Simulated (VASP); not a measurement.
# AlCl3 in VASP: single point with PBE+D3(BJ)

Aim: the single point of AlCl3 with PBE+D3(BJ).

Program: VASP 6.6.1. These are calculated values, not measurements. Logs are shortened: lines on timing, memory, paths and dates and some standing lists are left out, and cuts for length are marked.

### 1 The cell of the first run

The cell holds a slab with vacuum, 16 atoms: a = 5.950 Å, b = 5.950 Å, c = 43.283 Å, α = 90.00°, β = 90.00°, γ = 120.00°.

### 2 Single point, PBE+D3(BJ)

Contents of INCAR:

```
ALGO = Normal
DIPOL = 0.5 0.5 0.500
EDIFF = 1E-6
ENCUT = 400
GGA = PE
GGA_COMPAT = F
IDIPOL = 3
ISIF = 2
ISMEAR = 0
IVDW = 12
LASPH = T
LCHARG = F
LDIPOL = T
LREAL = F
LWAVE = F
NBANDS = 62
NELM = 120
NELMDL = -8
PREC = Accurate
SIGMA = 0.02
```

Contents of KPOINTS:

```
k-points
0
Gamma
  6 6 1
```

Contents of POSCAR:

```
AlCl3
1.0
    5.9499013783      0.0000000000      0.0000000000
   -2.9749506892      5.1527657436      0.0000000000
    0.0000000000      0.0000000000     43.2834091008
Al Cl
4 12
Direct
    0.3333333333      0.6666666667      0.4268093424
    0.6666666667      0.3333333333      0.4268093425
    0.6666666667      0.3333333333      0.5731906576
    0.3333333333      0.6666666667      0.5731906575
    0.3581548600      0.0000000001      0.4576356701
   -0.0000000001      0.3581548599      0.4576356701
    0.6418451401      0.6418451400      0.4576356701
    0.6422775538      0.0000000002      0.3959804907
   -0.0000000002      0.6422775536      0.3959804907
    0.3577224464      0.3577224462      0.3959804907
    0.6422775536     -0.0000000002      0.6040195093
    0.0000000002      0.6422775538      0.6040195093
    0.3577224462      0.3577224464      0.6040195093
    0.3581548599     -0.0000000001      0.5423643299
    0.0000000001      0.3581548600      0.5423643299
    0.6418451400      0.6418451401      0.5423643299
```

Potentials or basis: VASP PAW PBE potentials, release 64 (Al, Cl).

Command:

```bash
cat potpaw_PBE.64/Al/POTCAR potpaw_PBE.64/Cl/POTCAR > POTCAR
mpirun -np 1 vasp_std > vasp.out
```

OUTCAR:

```text
EDIFF = 1E-6
   ENCUT = 400
   GGA = PE
   ISIF = 2
   ISMEAR = 0
   IVDW = 12
   LASPH = T
   LREAL = F
   NELM = 120
   NELMDL = -8
   PREC = Accurate
 IVDW          = 12

 ion  position               nearest neighbor table
   1  0.333  0.667  0.427-   5 2.33   6 2.33   7 2.33   9 2.33   8 2.33  10 2.33
   2  0.667  0.333  0.427-   6 2.33   5 2.33   7 2.33   8 2.33   9 2.33  10 2.33
   3  0.667  0.333  0.573-  15 2.33  14 2.33  16 2.33  11 2.33  12 2.33  13 2.33
   4  0.333  0.667  0.573-  14 2.33  15 2.33  16 2.33  12 2.33  11 2.33  13 2.33
   5  0.358  0.000  0.458-   2 2.33   1 2.33
   6  1.000  0.358  0.458-   2 2.33   1 2.33
   7  0.642  0.642  0.458-   2 2.33   1 2.33
   8  0.642  0.000  0.396-   1 2.33   2 2.33
   9  1.000  0.642  0.396-   1 2.33   2 2.33
  10  0.358  0.358  0.396-   1 2.33   2 2.33
  11  0.642  1.000  0.604-   3 2.33   4 2.33
  12  0.000  0.642  0.604-   3 2.33   4 2.33
  13  0.358  0.358  0.604-   3 2.33   4 2.33
  14  0.358  1.000  0.542-   4 2.33   3 2.33
  15  0.000  0.358  0.542-   4 2.33   3 2.33
  16  0.642  0.642  0.542-   4 2.33   3 2.33

  LATTYP: Found a hexagonal cell.
 ALAT       =     5.9499013783
 C/A-ratio  =     7.2746431157

  Lattice vectors:

 A1 = (   5.9499013783,   0.0000000000,   0.0000000000)
 A2 = (  -2.9749506892,   5.1527657436,   0.0000000000)
 A3 = (   0.0000000000,   0.0000000000,  43.2834091008)

Analysis of symmetry for initial positions (statically):
=====================================================================
 Subroutine PRICEL returns:
 Original cell was already a primitive cell.

 Routine SETGRP: Setting up the symmetry group for a
 hexagonal supercell.

 Subroutine GETGRP returns: Found 12 space group operations
 (whereof 12 operations were pure point group operations)
 out of a pool of 24 trial point group operations.

The static configuration has the point symmetry D_3h.

Analysis of symmetry for dynamics (positions and initial velocities):
=====================================================================
 Subroutine PRICEL returns:
 Original cell was already a primitive cell.

 Routine SETGRP: Setting up the symmetry group for a
 hexagonal supercell.

 Subroutine GETGRP returns: Found 12 space group operations
 (whereof 12 operations were pure point group operations)
 out of a pool of 24 trial point group operations.

The dynamic configuration has the point symmetry D_3h.

 Subroutine INISYM returns: Found 12 space group operations
 (whereof 12 operations are pure point group operations),
 and found     1 'primitive' translations

----------------------------------------------------------------------------------------

                                     Primitive cell

  volume of cell :    1327.0021

  direct lattice vectors                    reciprocal lattice vectors
     5.949901378  0.000000000  0.000000000     0.168070013  0.097035267  0.000000000
    -2.974950689  5.152765744  0.000000000     0.000000000  0.194070534  0.000000000
     0.000000000  0.000000000 43.283409101     0.000000000  0.000000000  0.023103541

  length of vectors
     5.949901378  5.949901378 43.283409101     0.194070534  0.194070534  0.023103541

  position of ions in fractional coordinates (direct lattice)
     0.333333333  0.666666667  0.426809342
     0.666666667  0.333333333  0.426809343
     0.666666667  0.333333333  0.573190658
     0.333333333  0.666666667  0.573190657
     0.358154860  0.000000000  0.457635670
     1.000000000  0.358154860  0.457635670
[... 8 lines left out ...]
     0.000000000  0.358154860  0.542364330
     0.641845140  0.641845140  0.542364330

  ion indices of the primitive-cell ions
   primitive index   ion index
                 1           1
                 2           2
                 3           3
                 4           4
                 5           5
                 6           6
[... 8 lines left out ...]
                15          15
                16          16

----------------------------------------------------------------------------------------

 KPOINTS: k-points

Automatic generation of k-mesh.
 Grid dimensions read from file:
 generate k-points for:    6    6    1

 Generating k-lattice:

  Cartesian coordinates                     Fractional coordinates (reciprocal lattice)
     0.028011669  0.016172545  0.000000000     0.166666667  0.000000000  0.000000000
     0.000000000  0.032345089  0.000000000     0.000000000  0.166666667  0.000000000
     0.000000000  0.000000000  0.023103541     0.000000000  0.000000000  1.000000000

  Length of vectors
     0.032345089  0.032345089  0.023103541

  Shift w.r.t. Gamma in fractional coordinates (k-lattice)
     0.000000000  0.000000000  0.000000000

 Subroutine IBZKPT returns following result:
 ===========================================

 Found      7 irreducible k-points:

 Following reciprocal coordinates:
            Coordinates               Weight
  0.000000  0.000000  0.000000      1.000000
  0.166667 -0.000000  0.000000      6.000000
  0.333333 -0.000000  0.000000      6.000000
  0.500000  0.000000  0.000000      3.000000
  0.166667  0.166667  0.000000      6.000000
  0.333333  0.166667  0.000000     12.000000
  0.333333  0.333333  0.000000      2.000000
   k-points           NKPTS =      7   k-points in BZ     NKDIM =      7   number of bands    NBANDS=     62
   number of dos      NEDOS =    301   number of ions     NIONS =     16
   total plane-waves  NPLWV = 460800
   dimension x,y,z NGX =    40 NGY =   40 NGZ =  288
   dimension x,y,z NGXF=    80 NGYF=   80 NGZF=  576
   ions per type =               4  12
   NGX,Y,Z   is equivalent  to a cutoff of  11.18, 11.18, 11.06 a.u.
   NGXF,Y,Z  is equivalent  to a cutoff of  22.35, 22.35, 22.12 a.u.
 SYSTEM =  unknown system
   PREC   = accura    normal or accurate (medium, high low for compatibility)
   ISTART =      0    job   : 0-new  1-cont  2-samecut
   ICHARG =      2    charge: 1-file 2-atom 10-const
   ISPIN  =      1    spin polarized calculation?
   LNONCOLLINEAR =      F non collinear calculations
   LSORBIT =      F    spin-orbit coupling
   LASPH  =      T    aspherical Exc in radial PAW
   ENCUT  =  400.0 eV  29.40 Ry    5.42 a.u.   9.70  9.70 70.58*2*pi/ulx,y,z
   NELM   =    120;   NELMIN=  2; NELMDL= -8     # of ELM steps
   EDIFF  = 0.1E-05   stopping-criterion for ELM
   LREAL  =      F    real-space projection
   EDIFFG = 0.1E-04   stopping-criterion for IOM
   NSW    =      0    number of steps for IOM
   IBRION =     -1    ionic relax: 0-MD 1-quasi-New 2-CG
   NFREE  =      0    steps in history (QN), initial steepest desc. (CG)
   ISIF   =      2    stress and relaxation
   ISYM   =      2    0-nonsym 1-usesym 2-fastsym
   POTIM  = 0.5000    time-step for ionic-motion
   TEBEG  =    0.0;   TEEND  =   0.0 temperature during run
   PSTRESS=    0.0 pullay stress
   NELECT =      96.0000    total number of electrons
   NUPDOWN=      -1.0000    fix difference up-down
   EMIN   =  10.00;   EMAX   =-10.00  energy-range for DOS
   EFERMI =   0.00;   METHOD = LEGACY
   ISMEAR =     0;   SIGMA  =   0.02  broadening in eV -4-tet -1-fermi 0-gaus
   EFERMI_NEDOS =   21; number of points for ismear=-14 and -15
   IALGO  =     38    algorithm
   IMIX   =      4    mixing-type and parameters
     AMIX     =   0.40;   BMIX     =  1.00
     AMIX_MAG =   1.60;   BMIX_MAG =  1.00
  volume/ion in A,a.u.               =      82.94       559.69
  Fermi-wavevector in a.u.,A,eV,Ry     =   0.682142  1.289061  6.331029  0.465318
  Thomas-Fermi vector in A             =   1.761129
   LORBIT       =      0    0 simple, 1 ext, 2 COOP (PROOUT), +10 PAW based schemes
   GGA     = PE    functional components
   LHFCALC =     F    Hartree Fock is set to
   AEXX    =    0.0000 exact exchange contribution
   IVDW    =    12    specifies the selected vdW correction
   LEPSILON=     F    determine dielectric tensor
   LRPA    =     F    only Hartree local field effects (RPA)
 non-spin polarized calculation
 Gauss-broadening in eV      SIGMA  =   0.02
  energy-cutoff  :      400.00
  volume of cell :     1327.00
 maximum number of plane-waves:     24165
 NGX is ok and might be reduce to    40
   NGX = 19   NGY = 19   NGZ =141

 number of electron      95.9999998 magnetization

 dipolmoment           0.000000      0.000000      0.000000 electrons x Angstroem

 Free energy of the ion-electron system (eV)
  ---------------------------------------------------
  ext. energy  EPLUGINS =         0.00000000
  ---------------------------------------------------
  free energy    TOTEN  =       -61.16311372 eV

  energy without entropy =      -61.16311372  energy(sigma->0) =      -61.16311372

 E-fermi :  -5.4045     XC(G=0):  -2.5723

 val. band max:       -5.4946380281   @ k =   0.5000   0.0000   0.0000
 cond. band min:      -0.0829812824   @ k =   0.5000   0.0000   0.0000
 fundamental gap:      5.4116567457
 Fermi energy:        -5.4045047981

 k-point     1 :       0.0000    0.0000    0.0000
  band No.  band energies     occupation
      1     -20.0573      2.00000
      2     -20.0318      2.00000
      3     -19.0315      2.00000
      4     -18.9933      2.00000
      5     -18.7818      2.00000
      6     -18.7818      2.00000
[... 52 lines left out ...]
     59       2.8247      0.00000
     60       2.8407      0.00000

 k-point     2 :       0.1667   -0.0000    0.0000
  band No.  band energies     occupation
      1     -19.9902      2.00000
      2     -19.9647      2.00000
      3     -18.9918      2.00000
      4     -18.9543      2.00000
      5     -18.8819      2.00000
      6     -18.8559      2.00000
[... 304 lines left out ...]
     59       2.8127      0.00000
     60       2.9669      0.00000

 k-point     7 :       0.3333    0.3333    0.0000
  band No.  band energies     occupation
      1     -19.4540      2.00000
      2     -19.4540      2.00000
      3     -19.4289      2.00000
      4     -19.4289      2.00000
      5     -18.9834      2.00000
      6     -18.9568      2.00000
[... 52 lines left out ...]
     59       2.8629      0.00000
     60       2.9013      0.00000
 [bands above 60 left out]

------------------------ aborting loop because EDIFF is reached ----------------------------------------

 vacuum level on the upper side and lower side of the slab       (xc-potential included)        -0.088        -0.088

 Edisp (eV)   -2.79887

 E8    (eV) :    -1.0663

  FORCE on cell =-STRESS in cart. coord.  units (eV):
  Direction    XX          YY          ZZ          XY          YZ          ZX
  --------------------------------------------------------------------------------------
  -------------------------------------------------------------------------------------
  Total      -0.65374    -0.65374    -0.37419     0.00000     0.00000     0.00000
  in kB      -0.78930    -0.78930    -0.45178     0.00000     0.00000     0.00000
  external pressure =       -0.68 kB  Pullay stress =        0.00 kB

 VOLUME and BASIS-vectors are now :
 -----------------------------------------------------------------------------
  energy-cutoff  :      400.00
  volume of cell :     1327.00
      direct lattice vectors                 reciprocal lattice vectors
     5.949901378  0.000000000  0.000000000     0.168070013  0.097035267  0.000000000
    -2.974950689  5.152765744  0.000000000     0.000000000  0.194070534  0.000000000
     0.000000000  0.000000000 43.283409101     0.000000000  0.000000000  0.023103541

 POSITION                                       TOTAL-FORCE (eV/Angst)
 -----------------------------------------------------------------------------------
     -0.00000      3.43518     18.47376         0.000000     -0.000000      0.002087
      2.97495      1.71759     18.47376         0.000000     -0.000000      0.002087
      2.97495      1.71759     24.80965         0.000000     -0.000000     -0.002087
     -0.00000      3.43518     24.80965         0.000000     -0.000000     -0.002087
      2.13099      0.00000     19.80803         0.005426     -0.000000     -0.010417
      4.88441      1.84549     19.80803        -0.002713      0.004699     -0.010417
[... 8 lines left out ...]
     -1.06549      1.84549     23.47538        -0.002713      0.004699      0.010417
      1.90946      3.30728     23.47538        -0.002713     -0.004699      0.010417
 -----------------------------------------------------------------------------------
    total drift:                               -0.000000     -0.000000      0.000000

  FREE ENERGIE OF THE ION-ELECTRON SYSTEM (eV)
  ---------------------------------------------------
  free  energy   TOTEN  =       -63.9619856122 eV

  energy  without entropy=      -63.9619856122  energy(sigma->0) =      -63.96198561

 vacuum level on the upper side and lower side of the slab         2.290         2.290
```

Run time: 13 min. Hardware: 1 thread of Oxide Virtual Turin-like, shared host; peak memory 1 GiB.

What came out:

```yaml
Free_energy: -63.9620 eV
Largest_force: 0.015 eV/Å
Band_gap_on_the_k_mesh: 5.41 eV
Dispersion_energy_per_atom: -0.175 eV
```

Forces in eV/Å, atoms in the order of the input:
```
Al   0.000  0.000  0.002
Al   0.000  0.000  0.002
Al   0.000  0.000 -0.002
Al   0.000  0.000 -0.002
Cl   0.005  0.000 -0.010
Cl  -0.003  0.005 -0.010
Cl  -0.003 -0.005 -0.010
Cl  -0.010  0.000  0.010
Cl   0.005 -0.009  0.010
Cl   0.005  0.009  0.010
Cl  -0.010  0.000 -0.010
Cl   0.005 -0.009 -0.010
Cl   0.005  0.009 -0.010
Cl   0.005  0.000  0.010
Cl  -0.003  0.005  0.010
Cl  -0.003 -0.005  0.010
```

Levels at points of the mesh, in eV from the valence-band top:
| k point | band 44 | band 45 | band 46 | band 47 | band 48 | band 49 | band 50 | band 51 | band 52 | band 53 |
| --- | --- | --- | --- | --- | --- | --- | --- | --- | --- | --- |
| (0.00, 0.00, 0.00) | -0.15 | -0.10 | -0.10 | -0.08 | -0.08 | 5.44 | 5.54 | 5.68 | 5.87 | 7.18 |
| (0.50, 0.00, 0.00) | -0.40 | -0.38 | -0.18 | -0.08 | 0.00 | 5.41 | 5.59 | 6.09 | 6.17 | 7.74 |
